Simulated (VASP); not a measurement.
# Au in VASP: further runs

Runs on Au. Level: revPBE. Tasks: single point.

All numbers are computed with VASP 6.6.1; they aren't measurements. Logs are shortened: lines on timing, memory, paths and dates and some standing lists are left out, and cuts for length are marked.

## (1) The cell of the first run

The typed cell holds 2 atoms: a = 4.913 Å, b = 4.913 Å, c = 2.946 Å, α = 90.00°, β = 90.00°, γ = 145.90°.

## (2) Single point, revPBE (19.94 Å³/atom)

Contents of INCAR:

```
SYSTEM = Au
PREC = Accurate
ENCUT = 500
EDIFF = 1E-6
ISMEAR = -1
SIGMA = 0.1
LREAL = .FALSE.
LASPH = .TRUE.
NELM = 120
ALGO = Normal
ISIF = 2
LWAVE = .FALSE.
LCHARG = .TRUE.
GGA = RE
LELF = .TRUE.
LVHAR = .TRUE.
NBANDS = 18
GGA_COMPAT = .FALSE.
```

Contents of KPOINTS:

```
regular mesh
0
G
  13 13 12
  0 0 0
```

Contents of POSCAR:

```
Au
1.0
   -3.1066954539      3.5365200987      1.4083344929
    3.5365200987     -3.1066954539      1.4083344929
    2.0361840157      2.0361840157     -0.6211098687
Au
2
Direct
    0.0075288316      0.9924711684      0.0000000000
    0.7424711684      0.2575288316      0.5000000000
```

Potentials or basis: VASP PAW PBE potentials, release 64 (Au).

Run with:

```
$ cat potpaw_PBE.64/Au/POTCAR > POTCAR
$ mpirun -np 1 vasp_std > vasp.out
```

OUTCAR:

```text
SYSTEM = Au
   PREC = Accurate
   ENCUT = 500
   EDIFF = 1E-6
   ISMEAR = -1
   LREAL = .FALSE.
   LASPH = .TRUE.
   NELM = 120
   ISIF = 2
   GGA = RE

 ion  position               nearest neighbor table
   1  0.008  0.992  0.000-   2 2.89   2 2.89   2 3.02   2 3.02   2 3.02   2 3.02
   2  0.742  0.258  0.500-   1 2.89   1 2.89   1 3.02   1 3.02   1 3.02   1 3.02

  LATTYP: Found a base centered monoclinic cell.
 ALAT       =     2.8815139469
 B/A-ratio  =     3.2604130000
 C/A-ratio  =     1.0223175067
 COS(beta)  =    -0.0001111205

  Lattice vectors:

 A1 = (   3.1066954539,  -3.5365200987,  -1.4083344929)
 A2 = (  -3.5365200987,   3.1066954539,  -1.4083344929)
 A3 = (   2.0361840157,   2.0361840157,  -0.6211098687)

Analysis of symmetry for initial positions (statically):
=====================================================================
 Subroutine PRICEL returns:
 Original cell was already a primitive cell.

 Routine SETGRP: Setting up the symmetry group for a
 base centered monoclinic supercell.

 Subroutine GETGRP returns: Found  4 space group operations
 (whereof  2 operations were pure point group operations)
 out of a pool of  4 trial point group operations.

The static configuration has the point symmetry C_2 .
 The point group associated with its full space group is C_2h.

Analysis of symmetry for dynamics (positions and initial velocities):
=====================================================================
 Subroutine PRICEL returns:
 Original cell was already a primitive cell.

 Routine SETGRP: Setting up the symmetry group for a
 base centered monoclinic supercell.

 Subroutine GETGRP returns: Found  4 space group operations
 (whereof  2 operations were pure point group operations)
 out of a pool of  4 trial point group operations.

The dynamic configuration has the point symmetry C_2 .
 The point group associated with its full space group is C_2h.

 Subroutine INISYM returns: Found  4 space group operations
 (whereof  2 operations are pure point group operations),
 and found     1 'primitive' translations

----------------------------------------------------------------------------------------

                                     Primitive cell

  volume of cell :      39.8741

  direct lattice vectors                    reciprocal lattice vectors
    -3.106695454  3.536520099  1.408334493    -0.023524785  0.127004728  0.339238219
     3.536520099 -3.106695454  1.408334493     0.127004728 -0.023524785  0.339238219
     2.036184016  2.036184016 -0.621109869     0.234635417  0.234635417 -0.071610889

  length of vectors
     4.913444525  4.913444525  2.945822154     0.362996123  0.362996123  0.339463808

  position of ions in fractional coordinates (direct lattice)
     0.007528832  0.992471168  1.000000000
     0.742471168  0.257528832  0.500000000

  ion indices of the primitive-cell ions
   primitive index   ion index
                 1           1
                 2           2

----------------------------------------------------------------------------------------

 KPOINTS: regular mesh

Automatic generation of k-mesh.
 Grid dimensions read from file:
 generate k-points for:   13   13   12

 Generating k-lattice:

  Cartesian coordinates                     Fractional coordinates (reciprocal lattice)
    -0.001809599  0.009769594  0.026095248     0.076923077 -0.000000000  0.000000000
     0.009769594 -0.001809599  0.026095248    -0.000000000  0.076923077  0.000000000
     0.019552951  0.019552951 -0.005967574    -0.000000000 -0.000000000  0.083333333

  Length of vectors
     0.027922779  0.027922779  0.028288651

  Shift w.r.t. Gamma in fractional coordinates (k-lattice)
     0.000000000  0.000000000  0.000000000

 Subroutine IBZKPT returns following result:
 ===========================================

 Found    553 irreducible k-points:

 Following reciprocal coordinates:
            Coordinates               Weight
  0.000000  0.000000  0.000000      1.000000
  0.076923  0.000000 -0.000000      4.000000
  0.153846 -0.000000  0.000000      4.000000
  0.230769  0.000000 -0.000000      4.000000
  0.307692 -0.000000  0.000000      4.000000
  0.384615  0.000000  0.000000      4.000000
[... 16 lines left out ...]
  0.384615  0.153846 -0.000000      4.000000
  0.461538  0.153846 -0.000000      4.000000
 [... further k-points ...]
   k-points           NKPTS =    553   k-points in BZ     NKDIM =    553   number of bands    NBANDS=     18
   number of dos      NEDOS =    301   number of ions     NIONS =      2
   total plane-waves  NPLWV =  31104
   dimension x,y,z NGX =    36 NGY =   36 NGZ =   24
   dimension x,y,z NGXF=    72 NGYF=   72 NGZF=   48
   ions per type =               2
   NGX,Y,Z   is equivalent  to a cutoff of  12.18, 12.18, 13.54 a.u.
   NGXF,Y,Z  is equivalent  to a cutoff of  24.36, 24.36, 27.09 a.u.
 SYSTEM =  Au
   PREC   = accura    normal or accurate (medium, high low for compatibility)
   ISTART =      0    job   : 0-new  1-cont  2-samecut
   ICHARG =      2    charge: 1-file 2-atom 10-const
   ISPIN  =      1    spin polarized calculation?
   LNONCOLLINEAR =      F non collinear calculations
   LSORBIT =      F    spin-orbit coupling
   LASPH  =      T    aspherical Exc in radial PAW
   ENCUT  =  500.0 eV  36.75 Ry    6.06 a.u.   8.96  8.96  5.37*2*pi/ulx,y,z
   NELM   =    120;   NELMIN=  2; NELMDL= -5     # of ELM steps
   EDIFF  = 0.1E-05   stopping-criterion for ELM
   LREAL  =      F    real-space projection
   EDIFFG = 0.1E-04   stopping-criterion for IOM
   NSW    =      0    number of steps for IOM
   IBRION =     -1    ionic relax: 0-MD 1-quasi-New 2-CG
   NFREE  =      0    steps in history (QN), initial steepest desc. (CG)
   ISIF   =      2    stress and relaxation
   ISYM   =      2    0-nonsym 1-usesym 2-fastsym
   POTIM  = 0.5000    time-step for ionic-motion
   TEBEG  =    0.0;   TEEND  =   0.0 temperature during run
   PSTRESS=    0.0 pullay stress
   NELECT =      22.0000    total number of electrons
   NUPDOWN=      -1.0000    fix difference up-down
   EMIN   =  10.00;   EMAX   =-10.00  energy-range for DOS
   EFERMI =   0.00;   METHOD = LEGACY
   ISMEAR =    -1;   SIGMA  =   0.10  broadening in eV -4-tet -1-fermi 0-gaus
   EFERMI_NEDOS =   21; number of points for ismear=-14 and -15
   IALGO  =     38    algorithm
   IMIX   =      4    mixing-type and parameters
     AMIX     =   0.40;   BMIX     =  1.00
     AMIX_MAG =   1.60;   BMIX_MAG =  1.00
  volume/ion in A,a.u.               =      19.94       134.54
  Fermi-wavevector in a.u.,A,eV,Ry     =   1.342720  2.537373 24.529911  1.802898
  Thomas-Fermi vector in A             =   2.470852
   LORBIT       =      0    0 simple, 1 ext, 2 COOP (PROOUT), +10 PAW based schemes
   GGA     = RE    functional components
   LHFCALC =     F    Hartree Fock is set to
   AEXX    =    0.0000 exact exchange contribution
   IVDW    =     0    specifies the selected vdW correction
   LEPSILON=     F    determine dielectric tensor
   LRPA    =     F    only Hartree local field effects (RPA)
 non-spin polarized calculation
  energy-cutoff  :      500.00
  volume of cell :       39.87
 maximum number of plane-waves:      1036
   NGX = 17   NGY = 17   NGZ = 11

 number of electron      21.9999998 magnetization

 Free energy of the ion-electron system (eV)
  ---------------------------------------------------
  ext. energy  EPLUGINS =         0.00000000
  ---------------------------------------------------
  free energy    TOTEN  =        -5.36615861 eV

  energy without entropy =       -5.34665252  energy(sigma->0) =       -5.35640556

 E-fermi :   7.1277     XC(G=0): -11.6691

 val. band max:        7.1198602594   @ k =  -0.4615   0.0000   0.1667
 cond. band min:       7.1280251934   @ k =  -0.1538   0.1538   0.5000
 fundamental gap:      0.0081649339
 Fermi energy:         7.1277304094

 k-point     1 :       0.0000    0.0000    0.0000
  band No.  band energies     occupation
      1      -1.1794      2.00000
      2       1.1686      2.00000
      3       1.7041      2.00000
      4       2.1867      2.00000
      5       3.1073      2.00000
      6       3.5837      2.00000
[... 10 lines left out ...]
     17      22.4857      0.00000
     18      23.8605      0.00000

 k-point     2 :       0.0769    0.0000   -0.0000
  band No.  band energies     occupation
      1      -1.0409      2.00000
      2       1.2233      2.00000
      3       1.8186      2.00000
      4       2.2806      2.00000
      5       3.1337      2.00000
      6       3.5812      2.00000
[... 10 lines left out ...]
     17      22.6464      0.00000
     18      24.5885      0.00000

 k-point     3 :       0.1538   -0.0000    0.0000
  band No.  band energies     occupation
      1      -0.6485      2.00000
      2       1.3551      2.00000
      3       2.1469      2.00000
      4       2.5659      2.00000
      5       3.2063      2.00000
      6       3.5784      2.00000
[... 10 lines left out ...]
     17      22.9737      0.00000
     18      24.5018      0.00000

 k-point     4 :       0.2308    0.0000   -0.0000
  band No.  band energies     occupation
      1      -0.0812      2.00000
      2       1.5151      2.00000
      3       2.6002      2.00000
      4       2.8465      2.00000
      5       3.2681      2.00000
      6       3.3044      2.00000
[... 375 lines left out ...]
      4       2.9916      2.00000
      5       3.3607      2.00000
      6       3.3790      2.00000
[... 10 lines left out ...]
     17      23.2017      0.00000
     18      23.3135      0.00000

 k-point    23 :       0.3846    0.1538   -0.0000
  band No.  band energies     occupation
      1       1.1360      2.00000
      2       1.6519      2.00000
      3       2.4843      2.00000
      4       3.0593      2.00000
      5       3.4103      2.00000
      6       3.4908      2.00000
[... 10 lines left out ...]
     17      22.4944      0.00000
     18      23.6709      0.00000

 k-point    24 :       0.4615    0.1538   -0.0000
  band No.  band energies     occupation
      1       1.1377      2.00000
      2       1.5540      2.00000
      3       2.4732      2.00000
      4       3.0794      2.00000
      5       3.5095      2.00000
      6       3.5685      2.00000
[... 10 lines left out ...]
     17      22.8201      0.00000
     18      23.3052      0.00000

 [... further k-points ...]

------------------------ aborting loop because EDIFF is reached ----------------------------------------

  FORCE on cell =-STRESS in cart. coord.  units (eV):
  Direction    XX          YY          ZZ          XY          YZ          ZX
  --------------------------------------------------------------------------------------
  -------------------------------------------------------------------------------------
  Total       -1.1259751     -1.1259751     -0.8900001     -0.1511080      0.0618372      0.0618372
  in kB      -45.2427279    -45.2427279    -35.7610313     -6.0716596      2.4846750      2.4846763
  external PRESSURE =     -42.0821624 kB  Pullay stress =       0.0000000 kB

 VOLUME and BASIS-vectors are now :
 -----------------------------------------------------------------------------
  energy-cutoff  :      500.00
  volume of cell :       39.87
      direct lattice vectors                 reciprocal lattice vectors
    -3.106695454  3.536520099  1.408334493    -0.023524785  0.127004728  0.339238219
     3.536520099 -3.106695454  1.408334493     0.127004728 -0.023524785  0.339238219
     2.036184016  2.036184016 -0.621109869     0.234635417  0.234635417 -0.071610889

 POSITION                                       TOTAL-FORCE (eV/Angst)
 -----------------------------------------------------------------------------------
      3.48650     -3.05668      1.40833        -0.014404      0.014404     -0.000000
     -0.37778      2.84379      1.09778         0.014404     -0.014404      0.000000
 -----------------------------------------------------------------------------------
    total drift:                               -0.000000     -0.000000      0.000000

  FREE ENERGIE OF THE ION-ELECTRON SYSTEM (eV)
  ---------------------------------------------------
  free  energy   TOTEN  =        -5.3661586064 eV

  energy  without entropy=       -5.3466525204  energy(sigma->0) =       -5.35640556
```

It took 7.9 min on 1 thread of Oxide Virtual Turin-like, shared host; peak memory 0.39 GiB.

Results:

- Free energy: -5.3662 eV
- Pressure: -4.2 GPa
- Largest force: 0.020 eV/Å
- Band gap on the k mesh: zero (bands 11 and 12 overlap by 5.38 eV)

Forces on the atoms (eV/Å):
```
Au  -0.014  0.014  0.000
Au   0.014 -0.014  0.000
```

Stress tensor (GPa, compression positive):
```
-4.52 -0.61  0.25
-0.61 -4.52  0.25
 0.25  0.25 -3.58
```

Caveat: the cell stands under tension; the PAW data sets were made with another functional, which shifts forces and pressure a little; spin-orbit coupling is left out, which moves the levels of the heavy elements.

## (3) Single point, revPBE (20.70 Å³/atom)

This run uses another cell than the first one, of 20.70 Å³/atom.

Contents of INCAR:

```
PREC = Accurate ; ENCUT = 500
EDIFF = 1E-6 ; ISMEAR = -1
SIGMA = 0.1 ; LREAL = False
LASPH = True ; NELM = 120
ALGO = Normal ; ISIF = 2
LWAVE = False ; LCHARG = False
GGA = RE ; NBANDS = 18
GGA_COMPAT = False
```

Contents of KPOINTS:

```
Automatic mesh
0
Gamma
  13 13 12
```

Contents of POSCAR:

```
Au
1.0
   -3.1460248880      3.5812909287      1.4261634045
    3.5812909287     -3.1460248880      1.4261634045
    2.0619612334      2.0619612334     -0.6289728537
Au
2
Direct
    0.0075288316      0.9924711684      0.0000000000
    0.7424711684      0.2575288316      0.5000000000
```

Potentials or basis: VASP PAW PBE potentials, release 64 (Au).

Run with:

```
$ cat potpaw_PBE.64/Au/POTCAR > POTCAR
$ mpirun -np 1 vasp_std > vasp.out
```

Run time: 5.6 min. Hardware: 1 thread of Oxide Virtual Turin-like, shared host; peak memory 0.4 GiB.

The run converged. Its results:

* Free energy: -5.3121 eV
* Pressure: -7.2 GPa
* Largest force: 0.038 eV/Å
* Band gap on the k mesh: zero (bands 11 and 12 overlap by 5.36 eV)

Forces in eV/Å, atoms in the order of the input:
```
Au  -0.027  0.027  0.000
Au   0.027 -0.027  0.000
```

Stress tensor (GPa, compression positive):
```
-7.55 -0.45  0.26
-0.45 -7.55  0.26
 0.26  0.26 -6.39
```

Levels at points of the mesh, in eV from the Fermi level:
```
           k point  band 9  band 10  band 11  band 12  band 13  band 14
(0.00, 0.00, 0.00)   -2.18    -2.00    -1.53     0.59     3.06    10.57
(0.00, 0.00, 0.50)   -1.99    -1.99    -0.03    -0.03     6.02     6.02
```

Caveat: the cell stands under tension; the PAW data sets were made with another functional, which shifts forces and pressure a little; spin-orbit coupling is left out, which moves the levels of the heavy elements.

The gap in the log of VASP goes by the Fermi energy; the results here count the filled bands.